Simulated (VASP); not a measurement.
# PbSe (Pm-3m) in VASP: further runs

PbSe is run at these levels: LDA, PBE; tasks: vibrations by perturbation theory, elastic constants.

Program: VASP 6.6.1. These are calculated values, not measurements. Logs are shortened: lines on timing, memory, paths and dates and some standing lists are left out, and cuts for length are marked.

**1. The cell of the first run**

Symmetry: Pm-3m, No. 221, cubic system. The conventional cell has a = 3.784 Å, b = 3.784 Å, c = 3.784 Å, α = 90.00°, β = 90.00°, γ = 90.00°. Pb (site symmetry m-3m) has 8 Se at 3.28 Å and 6 Pb at 3.78 Å within 4.3 Å. Se (site symmetry m-3m) has 8 Pb at 3.28 Å and 6 Se at 3.78 Å within 4.3 Å.

**2. Vibrations by perturbation theory, LDA**

Input file INCAR:

```
SYSTEM = PbSe
PREC = Accurate
ENCUT = 520
EDIFF = 1E-8
ISMEAR = -1
SIGMA = 0.05
LREAL = .FALSE.
LASPH = .TRUE.
NELM = 100
ALGO = Normal
ISIF = 2
LWAVE = .FALSE.
LCHARG = .TRUE.
GGA = CA
NBANDS = 17
IBRION = 8
NSW = 1
```

Input file KPOINTS:

```
regular mesh
0
G
  5 5 5
  0 0 0
```

Input file POSCAR:

```
PbSe
1.0
    3.7843220000      0.0000000000      0.0000000000
    0.0000000000      3.7843220000      0.0000000000
    0.0000000000      0.0000000000      3.7843220000
Pb Se
1 1
Direct
    0.0000000000      0.0000000000      0.0000000000
    0.5000000000      0.5000000000      0.5000000000
```

Potentials or basis: VASP PAW LDA potentials, release 64 (Pb_d, Se).

Command:

```sh
$ cat potpaw_LDA.64/Pb_d/POTCAR potpaw_LDA.64/Se/POTCAR > POTCAR
$ mpirun -np 1 vasp_std > vasp.out
```

OUTCAR:

```text
SYSTEM = PbSe
   PREC = Accurate
   ENCUT = 520
   EDIFF = 1E-8
   ISMEAR = -1
   LREAL = .FALSE.
   LASPH = .TRUE.
   NELM = 100
   ISIF = 2
   GGA = CA
   IBRION = 8
   NSW = 1

 ion  position               nearest neighbor table
   1  0.000  0.000  0.000-   2 3.28   2 3.28   2 3.28   2 3.28   2 3.28   2 3.28   2 3.28   2 3.28

   2  0.500  0.500  0.500-   1 3.28   1 3.28   1 3.28   1 3.28   1 3.28   1 3.28   1 3.28   1 3.28

  LATTYP: Found a simple cubic cell.
 ALAT       =     3.7843220000

  Lattice vectors:

 A1 = (   3.7843220000,   0.0000000000,   0.0000000000)
 A2 = (   0.0000000000,   3.7843220000,   0.0000000000)
 A3 = (   0.0000000000,   0.0000000000,   3.7843220000)

Analysis of symmetry for initial positions (statically):
=====================================================================
 Subroutine PRICEL returns:
 Original cell was already a primitive cell.

 Routine SETGRP: Setting up the symmetry group for a
 simple cubic supercell.

 Subroutine GETGRP returns: Found 48 space group operations
 (whereof 48 operations were pure point group operations)
 out of a pool of 48 trial point group operations.

The static configuration has the point symmetry O_h .

Analysis of symmetry for dynamics (positions and initial velocities):
=====================================================================
 Subroutine PRICEL returns:
 Original cell was already a primitive cell.

 Routine SETGRP: Setting up the symmetry group for a
 simple cubic supercell.

 Subroutine GETGRP returns: Found 48 space group operations
 (whereof 48 operations were pure point group operations)
 out of a pool of 48 trial point group operations.

The dynamic configuration has the point symmetry O_h .

 Subroutine INISYM returns: Found 48 space group operations
 (whereof 48 operations are pure point group operations),
 and found     1 'primitive' translations

----------------------------------------------------------------------------------------

                                     Primitive cell

  volume of cell :      54.1956

  direct lattice vectors                    reciprocal lattice vectors
     3.784322000  0.000000000  0.000000000     0.264248127  0.000000000  0.000000000
     0.000000000  3.784322000  0.000000000     0.000000000  0.264248127  0.000000000
     0.000000000  0.000000000  3.784322000     0.000000000  0.000000000  0.264248127

  length of vectors
     3.784322000  3.784322000  3.784322000     0.264248127  0.264248127  0.264248127

  position of ions in fractional coordinates (direct lattice)
     0.000000000  0.000000000  0.000000000
     0.500000000  0.500000000  0.500000000

  ion indices of the primitive-cell ions
   primitive index   ion index
                 1           1
                 2           2

----------------------------------------------------------------------------------------

 KPOINTS: regular mesh

Automatic generation of k-mesh.
 Grid dimensions read from file:
 generate k-points for:    5    5    5

 Generating k-lattice:

  Cartesian coordinates                     Fractional coordinates (reciprocal lattice)
     0.052849625  0.000000000  0.000000000     0.200000000  0.000000000  0.000000000
     0.000000000  0.052849625  0.000000000     0.000000000  0.200000000  0.000000000
     0.000000000  0.000000000  0.052849625     0.000000000  0.000000000  0.200000000

  Length of vectors
     0.052849625  0.052849625  0.052849625

  Shift w.r.t. Gamma in fractional coordinates (k-lattice)
     0.000000000  0.000000000  0.000000000

 Subroutine IBZKPT returns following result:
 ===========================================

 Found     10 irreducible k-points:
[... 54 lines left out ...]
  Thomas-Fermi vector in A             =   2.310658
   LORBIT       =      0    0 simple, 1 ext, 2 COOP (PROOUT), +10 PAW based schemes
   GGA     = CA    functional components
   LHFCALC =     F    Hartree Fock is set to
   AEXX    =    0.0000 exact exchange contribution
   IVDW    =     0    specifies the selected vdW correction
   LEPSILON=     F    determine dielectric tensor
   LRPA    =     F    only Hartree local field effects (RPA)
 non-spin polarized calculation
  energy-cutoff  :      520.00
  volume of cell :       54.20
 maximum number of plane-waves:      1472
   NGX = 15   NGY = 15   NGZ = 15

--------------------------------------- Ionic step        1  -------------------------------------------

 number of electron      20.0000006 magnetization

 Free energy of the ion-electron system (eV)
  ---------------------------------------------------
  ext. energy  EPLUGINS =         0.00000000
  ---------------------------------------------------
  free energy    TOTEN  =        -8.95437910 eV

  energy without entropy =       -8.94261251  energy(sigma->0) =       -8.94849581

 E-fermi :   5.2386     XC(G=0): -10.2335

 val. band max:        5.1559085919   @ k =   0.4000   0.4000   0.0000
 cond. band min:       5.3228862985   @ k =   0.4000   0.4000   0.4000
 fundamental gap:      0.1669777066
 Fermi energy:         5.2386224173

 k-point     1 :       0.0000    0.0000    0.0000
  band No.  band energies     occupation
      1     -11.6988      2.00000
      2     -11.6988      2.00000
      3     -11.5488      2.00000
      4     -11.5488      2.00000
      5     -11.5488      2.00000
      6      -8.0080      2.00000
[... 179 lines left out ...]
      6      -6.1567      2.00000
[... 9 lines left out ...]
     16      17.6028      0.00000
     17      21.2958      0.00000

------------------------ aborting loop because EDIFF is reached ----------------------------------------

  FORCE on cell =-STRESS in cart. coord.  units (eV):
  Direction    XX          YY          ZZ          XY          YZ          ZX
  --------------------------------------------------------------------------------------
  -------------------------------------------------------------------------------------
  Total       -1.4914532     -1.4914532     -1.4914532     -0.0000000      0.0000000     -0.0000000
  in kB      -44.0916120    -44.0916120    -44.0916120     -0.0000000      0.0000000     -0.0000000
  external PRESSURE =     -44.0916120 kB  Pullay stress =       0.0000000 kB

 VOLUME and BASIS-vectors are now :
 -----------------------------------------------------------------------------
  energy-cutoff  :      520.00
  volume of cell :       54.20
      direct lattice vectors                 reciprocal lattice vectors
     3.784322000  0.000000000  0.000000000     0.264248127  0.000000000  0.000000000
     0.000000000  3.784322000  0.000000000     0.000000000  0.264248127  0.000000000
     0.000000000  0.000000000  3.784322000     0.000000000  0.000000000  0.264248127

 POSITION                                       TOTAL-FORCE (eV/Angst)
 -----------------------------------------------------------------------------------
      0.00000      0.00000      0.00000         0.000000      0.000000      0.000000
      1.89216      1.89216      1.89216         0.000000      0.000000      0.000000
 -----------------------------------------------------------------------------------
    total drift:                               -0.000000      0.000000     -0.000000

  FREE ENERGIE OF THE ION-ELECTRON SYSTEM (eV)
  ---------------------------------------------------
  free  energy   TOTEN  =        -8.9543791036 eV

  energy  without entropy=       -8.9426125098  energy(sigma->0) =       -8.94849581

[... ionic steps 2 to 3 ...]

--------------------------------------- Ionic step        4  -------------------------------------------

------------------------ aborting loop because EDIFF is reached ----------------------------------------

[... ionic steps 5 to 6 ...]

--------------------------------------- Ionic step        7  -------------------------------------------

 Free energy of the ion-electron system (eV)
  ---------------------------------------------------
  ---------------------------------------------------
  free energy    TOTEN  =        -0.08419648 eV

  energy without entropy =       -0.08419651

------------------------ aborting loop because EDIFF is reached ----------------------------------------

 INTERNAL STRAIN TENSOR  FOR ION    2  DIRECTION 1   (eV/Angst):
 -----------------------------------------------------------------------------
    -0.02879  0.00000 -0.00000
    -0.00000  0.01856 -0.00000
    -0.00000 -0.00000  0.01856

 INTERNAL STRAIN TENSOR FOR ION    2 for displacements in x,y,z  (eV/Angst):
          X           Y           Z          XY          YZ          ZX
  --------------------------------------------------------------------------------
  x     0.00000     0.00000     0.00000     0.00000     0.00000     0.00000
  y     0.00000     0.00000     0.00000     0.00000     0.00000     0.00000
  z     0.00000     0.00000     0.00000     0.00000     0.00000     0.00000

 SECOND DERIVATIVES (NOT SYMMETRIZED)
 ------------------------------------
               1X          1Y          1Z          2X          2Y          2Z
  1X     1.307973   -0.000000    0.000000   -1.307973    0.000000    0.000000
  1Y     0.000000    1.307973   -0.000000    0.000000   -1.307973    0.000000
  1Z    -0.000000    0.000000    1.307973    0.000000    0.000000   -1.307973
  2X    -1.317442   -0.000000   -0.000000    1.317442    0.000000    0.000000
  2Y    -0.000000   -1.317442    0.000000    0.000000    1.317442   -0.000000
  2Z    -0.000000   -0.000000   -1.317442    0.000000    0.000000    1.317442

 Eigenvectors and eigenvalues of the dynamical matrix
 ----------------------------------------------------

   1 f  =    0.003816 THz     0.023976 2PiTHz    0.127282 cm-1     0.015781 meV
             X         Y         Z           dx          dy          dz
      0.000000  0.000000  0.000000    -0.000000   -0.851768    0.000000
      1.892161  1.892161  1.892161    -0.000000   -0.523920    0.000000
[... 21 lines left out ...]
   6 f/i=    2.370784 THz    14.896073 2PiTHz   79.080830 cm-1     9.804769 meV
             X         Y         Z           dx          dy          dz
      0.000000  0.000000  0.000000     0.000000   -0.523920    0.000000
      1.892161  1.892161  1.892161     0.000000    0.851768    0.000000

--------------------------------------------------------------------------------------------------------

 ELASTIC MODULI CONTR FROM IONIC RELAXATION (kBar)
 Direction    XX          YY          ZZ          XY          YZ          ZX
 --------------------------------------------------------------------------------
 XX           0.0000      0.0000      0.0000      0.0000      0.0000      0.0000
 YY           0.0000      0.0000      0.0000      0.0000      0.0000      0.0000
 ZZ           0.0000      0.0000      0.0000      0.0000      0.0000      0.0000
 XY           0.0000      0.0000      0.0000      0.0000      0.0000      0.0000
 YZ           0.0000      0.0000      0.0000      0.0000      0.0000      0.0000
 ZX           0.0000      0.0000      0.0000      0.0000      0.0000      0.0000
 --------------------------------------------------------------------------------
```

Wall time 88 s (1 thread of Intel Xeon 8259CL, shared host); peak memory 0.19 GiB.

Results:

* Highest phonon frequency at Γ, LO-TO splitting left out: 0 cm⁻¹
* Most unstable mode: 79i cm⁻¹

Phonon frequencies in cm⁻¹ (negative: imaginary):
| q point | frequencies |
| --- | --- |
| (0.000, 0.000, 0.000) | -79 -79 -79 0 0 0 |

Caveat: the cell stands under pressure or tension, which shifts response properties; some modes are imaginary; spin-orbit coupling is left out, which moves the levels of the heavy elements.

**3. Elastic constants, LDA**

Input file INCAR:

```
SYSTEM = PbSe
PREC = Accurate
ENCUT = 600
EDIFF = 1E-8
ISMEAR = -1
SIGMA = 0.05
LREAL = .False.
LASPH = .True.
NELM = 100
ALGO = Normal
ISIF = 3
LWAVE = .False.
LCHARG = .False.
NBANDS = 17
IBRION = 6
NFREE = 2
POTIM = 0.015
NSW = 1
```

Input file KPOINTS:

```
Automatic mesh
0
Gamma
  5 5 5
  0 0 0
```

POSCAR is that of step 2.

Potentials or basis: VASP PAW LDA potentials, release 64 (Pb_d, Se).

Command:

```sh
$ cat potpaw_LDA.64/Pb_d/POTCAR potpaw_LDA.64/Se/POTCAR > POTCAR
$ mpirun -np 1 vasp_std > vasp.out
```

Run time: 7.1 min. Hardware: 1 thread of Intel Xeon 8259CL, shared host; peak memory 0.23 GiB.

The run converged. Its results:

```
Elastic constants C11, C12, C44                         : 57, 33, -3 GPa
Voigt bulk modulus                                      : 41 GPa
Highest phonon frequency at Γ, LO-TO splitting left out : 0 cm⁻¹
Most unstable mode                                      : 79i cm⁻¹
```

Phonon frequencies in cm⁻¹ (negative: imaginary):
```csv
q point,frequencies
"(0.000, 0.000, 0.000)",-79 -79 -79 0 0 0
```

Elastic tensor in Voigt notation (GPa, in the Cartesian axes of the cell as first typed):
```
57 33 33  0  0  0
33 57 33  0  0  0
33 33 57  0  0  0
 0  0  0 -3  0  0
 0  0  0  0 -3  0
 0  0  0  0  0 -3
```

Clamped-ion elastic tensor (GPa):
```
57 33 33  0  0  0
33 57 33  0  0  0
33 33 57  0  0  0
 0  0  0 -3  0  0
 0  0  0  0 -3  0
 0  0  0  0  0 -3
```

Note on the elastic constants: the cell is under a tension of 4.4 GPa (a pressure of −4.4 GPa), the mean of the first three numbers on the first "in kB" line of OUTCAR. That line isn't among those quoted here. VASP's IBRION = 6 tables leave the pressure out of the nine constants of the upper-left block (C11, C12, …, C33). This is a convention, and it matters only for a stressed cell: the moduli and the test of stability need the slopes of stress against strain, which include it. So 4.4 GPa was taken from those nine, and the others, such as C44, are unchanged. That makes C11 57 GPa in place of 62, and the Voigt bulk modulus 41 GPa in place of 45.

Caveat: the cell is under stress, which shifts elastic constants; some modes are imaginary; the elastic tensor has a negative eigenvalue, so either the cell is unstable as it stands or the mesh is too thin; spin-orbit coupling is left out, which moves the levels of the heavy elements.

**4. Vibrations by perturbation theory, PBE**

Input file INCAR:

```
ALGO = Normal
EDIFF = 1E-8
ENCUT = 520
GGA = PE
IBRION = 8
ISIF = 2
ISMEAR = -1
LASPH = T
LCHARG = F
LREAL = F
LWAVE = F
NELM = 80
NSW = 1
PREC = Accurate
SIGMA = 0.05
```

Input file KPOINTS:

```
k-points
0
Gamma
  5 5 5
```

POSCAR is that of step 3.

Potentials or basis: VASP PAW PBE potentials, release 64 (Pb_d, Se).

Command:

```sh
$ cat potpaw_PBE.64/Pb_d/POTCAR potpaw_PBE.64/Se/POTCAR > POTCAR
$ mpirun -np 1 vasp_std > vasp.out
```

OUTCAR:

```text
EDIFF = 1E-8
   ENCUT = 520
   GGA = PE
   IBRION = 8
   ISIF = 2
   ISMEAR = -1
   LASPH = T
   LREAL = F
   NELM = 80
   NSW = 1
   PREC = Accurate

 ion  position               nearest neighbor table
   1  0.000  0.000  0.000-   2 3.28   2 3.28   2 3.28   2 3.28   2 3.28   2 3.28   2 3.28   2 3.28

   2  0.500  0.500  0.500-   1 3.28   1 3.28   1 3.28   1 3.28   1 3.28   1 3.28   1 3.28   1 3.28

  LATTYP: Found a simple cubic cell.
 ALAT       =     3.7843220000

  Lattice vectors:

[... 408 lines left out ...]
  1X     1.026198   -0.000000    0.000000   -1.026198    0.000000   -0.000000
  1Y    -0.000000    1.026198    0.000000    0.000000   -1.026198    0.000000
  1Z     0.000000    0.000000    1.026198   -0.000000   -0.000000   -1.026198
  2X    -1.034644    0.000000    0.000000    1.034644   -0.000000    0.000000
  2Y    -0.000000   -1.034644    0.000000    0.000000    1.034644   -0.000000
  2Z     0.000000    0.000000   -1.034644   -0.000000    0.000000    1.034644

 Eigenvectors and eigenvalues of the dynamical matrix
 ----------------------------------------------------

   1 f  =    0.003841 THz     0.024136 2PiTHz    0.128135 cm-1     0.015887 meV
             X         Y         Z           dx          dy          dz
      0.000000  0.000000  0.000000    -0.849152    0.068155    0.000000
      1.892161  1.892161  1.892161    -0.522054    0.041901    0.000000
[... 21 lines left out ...]
   6 f/i=    2.100697 THz    13.199065 2PiTHz   70.071693 cm-1     8.687779 meV
             X         Y         Z           dx          dy          dz
      0.000000  0.000000  0.000000    -0.000000    0.000000   -0.523733
      1.892161  1.892161  1.892161    -0.000000    0.000000    0.851882

--------------------------------------------------------------------------------------------------------

 ELASTIC MODULI CONTR FROM IONIC RELAXATION (kBar)
 Direction    XX          YY          ZZ          XY          YZ          ZX
 --------------------------------------------------------------------------------
 XX           0.0000      0.0000      0.0000      0.0000      0.0000      0.0000
 YY           0.0000      0.0000      0.0000      0.0000      0.0000      0.0000
 ZZ           0.0000      0.0000      0.0000      0.0000      0.0000      0.0000
 XY           0.0000      0.0000      0.0000      0.0000      0.0000      0.0000
 YZ           0.0000      0.0000      0.0000      0.0000      0.0000      0.0000
 ZX           0.0000      0.0000      0.0000      0.0000      0.0000      0.0000
 --------------------------------------------------------------------------------
```

stdout:

```text
POSCAR found type information on POSCAR PbSe
 POSCAR found :  2 types and       2 ions
 scaLAPACK will be used
 LDA part: xc-table for (Slater+PW92), standard interpolation
 POSCAR, INCAR and KPOINTS ok, starting setup
 FFT: planning ... GRIDC
 FFT: planning ... GRID_SOFT
 FFT: planning ... GRID
 WAVECAR not read
 entering main loop
 Linear response reoptimize wavefunctions to high precision
 Linear response DOF=           2
 Linear response progress:
 first order change of Fermi-energy   0.37889E-03
 force on displaced ion       1 direction 1 :   1.026   0.000  -0.000
 Linear response progress:
 first order change of Fermi-energy  -0.19310E-03
 force on displaced ion       2 direction 1 :   1.035   0.000  -0.000
 Linear response finished
```

Run time: 66 s. Hardware: 1 thread of Intel Xeon Platinum 8259CL at 2.50GHz (Skylake/Cascade Lake), shared host; peak memory 0.2 GiB.

Results:

```yaml
Highest_phonon_frequency_at_Γ_LO-TO_splitting_left_out: 0 cm⁻¹
Most_unstable_mode: 70i cm⁻¹
```

Phonon frequencies in cm⁻¹ (negative: imaginary):
```
              q point        frequencies
(0.000, 0.000, 0.000)  -70 -70 -70 0 0 0
```

Caveat: some modes are imaginary; spin-orbit coupling is left out, which moves the levels of the heavy elements.

**5. Elastic constants, PBE**

Input file INCAR:

```
SYSTEM = PbSe
PREC = Accurate
ENCUT = 600
EDIFF = 1E-8
ISMEAR = -1
SIGMA = 0.05
LREAL = .False.
LASPH = .True.
NELM = 60
ALGO = Normal
ISIF = 3
LWAVE = .False.
LCHARG = .False.
GGA = PE
NBANDS = 17
IBRION = 6
NFREE = 2
POTIM = 0.015
NSW = 1
```

Input file KPOINTS:

```
regular mesh
0
Gamma
  5 5 5
  0 0 0
```

POSCAR is that of step 4.

Command:

```sh
$ cat potpaw_PBE.64/Pb_d/POTCAR potpaw_PBE.64/Se/POTCAR > POTCAR
$ mpirun -np 1 vasp_std > vasp.out
```

It took 5.3 min on 1 thread of Intel Xeon Platinum 8259CL at 2.50GHz (Skylake/Cascade Lake), shared host; peak memory 0.24 GiB.

It converged, with:

- Elastic constants C11, C12, C44: 81, 35, 3 GPa
- Voigt bulk modulus: 50 GPa
- Highest phonon frequency at Γ, LO-TO splitting left out: 0 cm⁻¹
- Most unstable mode: 70i cm⁻¹

Phonon frequencies in cm⁻¹ (negative: imaginary):
```
              q point        frequencies
(0.000, 0.000, 0.000)  -70 -70 -70 0 0 0
```

Elastic tensor in Voigt notation (GPa, in the Cartesian axes of the cell as first typed):
```
81 35 35  0  0  0
35 81 35  0  0  0
35 35 81  0  0  0
 0  0  0  3  0  0
 0  0  0  0  3  0
 0  0  0  0  0  3
```

Clamped-ion elastic tensor (GPa):
```
81 35 35  0  0  0
35 81 35  0  0  0
35 35 81  0  0  0
 0  0  0  3  0  0
 0  0  0  0  3  0
 0  0  0  0  0  3
```

Caveat: some modes are imaginary; spin-orbit coupling is left out, which moves the levels of the heavy elements.
